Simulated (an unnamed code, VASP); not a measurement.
# One calculation of AlAs, two programs

The input INCAR:

```
SYSTEM = AlAs
AGGAC    = 1.0          
AGGAX    = 1.0          
ALDAC    = 0.0          
ALDAX    = 1.0          
ALGO     = Normal         ! electronic algorithm
EDIFF    = 1E-6           ! SCF threshold, eV
ENCUT    = 500            ! plane-wave cutoff, eV
GGA      = B5             ! functional
GGA_COMPAT= .FALSE.      
ISIF     = 2              ! what is computed and relaxed
ISMEAR   = -1             ! smearing method
IVDW     = 13             ! dispersion correction
LASPH    = .TRUE.         ! aspherical terms in the spheres
LCHARG   = .TRUE.         ! write CHGCAR
LELF     = .TRUE.         ! ELF
LREAL    = .FALSE.        ! projectors in reciprocal space
LVHAR    = .TRUE.       
LWAVE    = .FALSE.        ! write WAVECAR
NBANDS   = 11             ! bands
NELM     = 120            ! most SCF steps
PREC     = Accurate       ! precision mode
SIGMA    = 0.05           ! smearing width, eV
VDW_A1   = 0.44488865   
VDW_A2   = 4.0933009    
VDW_S6   = 1.0          
VDW_S8   = 2.34076671
```

File KPOINTS:

```
k-points
0
G
  8 8 8
  0 0 0
```

POSCAR

```
AlAs
1.0
    0.0000000000      2.8304000000      2.8304000000
    2.8304000000      0.0000000000      2.8304000000
    2.8304000000      2.8304000000      0.0000000000
As Al
1 1
Direct
    0.7500000000      0.7500000000      0.7500000000
    0.0000000000      0.0000000000      0.0000000000
```

Contents of input.yaml:

```yaml
crystal:
  lattice:
    - [0.0, 2.8304, 2.8304]
    - [2.8304, 0.0, 2.8304]
    - [2.8304, 2.8304, 0.0]
  atoms:
    - { symbol: As, position: [0.75, 0.75, 0.75] }
    - { symbol: Al, position: [0.0, 0.0, 0.0] }
hamiltonian:
  xc: blyp
  pseudopotentials: { kind: paw }
  dispersion: d4
kpoints:
  mp_grid: { grid: [8, 8, 8] }
scf:
  occupations: { method: fermi_dirac, width: 0.05 }
output:
  forces: true
  stress: true
  eigenvalues: true
  write_density: true
  write_potential: true
  elf: true
  volumetric_format: npy
```

Alike in both runs: task single point; functional BLYP; dispersion D4; k mesh 8 × 8 × 8; occupations fermi-dirac, width 0.05 eV; no spin polarisation.

|  | VASP | unnamed code |
| --- | --- | --- |
| version | VASP 6.6.1 | unnamed code |
| potentials or method | VASP PAW PBE potentials, release 64 (As, Al) | unnamed-code PAW |
| plane-wave cutoff (eV) | 500 | 420 |
| valence electrons in the cell | 8 | 18 |

The unnamed code gave:

| Item | Value |
| --- | --- |
| gap on the k mesh at the Fermi level (eV) | 1.70 |
| least direct gap on the mesh (eV) | 2.08 |
| pressure (GPa) | 0.0 |

Task: Estimate VASP's values.

Result: gap on the k mesh at the Fermi level (eV): 1.69; least direct gap on the mesh (eV): 2.11; pressure (GPa): 0.4.

VASP's potentials were made for PBE, not for BLYP. VASP's potentials hold 8 valence electrons a cell and the unnamed code's 18, so a difference there can come from the potentials and not from the codes.

Time and hardware:

|  | VASP | unnamed code |
| --- | --- | --- |
| wall time | not given | 4.5 s |
| run on | 1 core | 2 threads |
| processor | Intel Xeon 8259CL | Intel Xeon at 2.5 GHz (Skylake/Cascade Lake) |
| launch command | `mpirun -np 1 vasp_std > vasp.out` | `dft run input.yaml --threads 2 --pin off --max-ram 5120MiB --backend cpu --events-out ev --progress --plain --runs-dir out` |

Each run was timed once on a shared host, so it is rough. A time includes anything else that the run computed. The unnamed code was a development build.
